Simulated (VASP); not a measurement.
Here is a VASP 6.6.1 calculation.

The input INCAR:

```
SYSTEM = H3Pt2
PREC = Accurate
ENCUT = 600
EDIFF = 1E-6
ISMEAR = 0
SIGMA = 0.1
LREAL = .FALSE.
LASPH = .TRUE.
NELM = 60
ALGO = Normal
ISIF = 3
LWAVE = .FALSE.
LCHARG = .FALSE.
GGA = PE
IBRION = 2
NSW = 100
EDIFFG = -0.01
```

Contents of KPOINTS:

```
Automatic mesh
0
G
  8 8 8
  0 0 0
```

The input POSCAR:

```
H3Pt2
1.0
    5.0610033503      0.0000000000      0.0000000000
    0.0000000000      5.0610033503      0.0000000000
    0.0000000000      0.0000000000      5.0610033503
H Pt
6 4
Direct
    0.4214386176      0.0000000000      0.0000000000
    0.5785613824      0.0000000000      0.0000000000
    0.0000000000      0.4214386176      0.0000000000
    0.0000000000      0.5785613824      0.0000000000
    0.0000000000      0.0000000000      0.4214386176
    0.0000000000      0.0000000000      0.5785613824
    0.0000000000      0.5000000000      0.5000000000
    0.5000000000      0.0000000000      0.5000000000
    0.5000000000      0.5000000000      0.0000000000
    0.5000000000      0.5000000000      0.5000000000
```

Potentials or basis: VASP PAW PBE potentials, release 64 (H, Pt).

Launch:

```console
$ cat potpaw_PBE.64/H/POTCAR potpaw_PBE.64/Pt/POTCAR > POTCAR
$ mpirun -np 1 vasp_std > vasp.out
```

**Question.** Estimate the space group after relaxing (to 0.1 Å).

**Answer.** Pm-3m (No. 221).

**Question.** What does it give for the band gap on the k mesh?

**Answer.** Zero (bands 23 and 24 overlap by 1.54 eV).

**Question.** Predict the relaxed volume.

**Answer.** 12.93 Å³/atom.

Forces on the atoms (eV/Å):
```
H    0.007  0.000  0.000
H   -0.007  0.000  0.000
H    0.000  0.007  0.000
H    0.000 -0.007  0.000
H    0.000  0.000  0.007
H    0.000  0.000 -0.007
Pt   0.000  0.000  0.000
Pt   0.000  0.000  0.000
Pt   0.000  0.000  0.000
Pt   0.000  0.000  0.000
```

Caveat: spin-orbit coupling is left out, which moves the levels of the heavy elements.

Timing: the PBE cell relaxation behind this (10 atoms in its input) took 3.7 min (wall time) on one MPI rank of Intel Xeon Platinum 8259CL (Skylake/Cascade Lake). The host was shared with other jobs, which can slow a run.
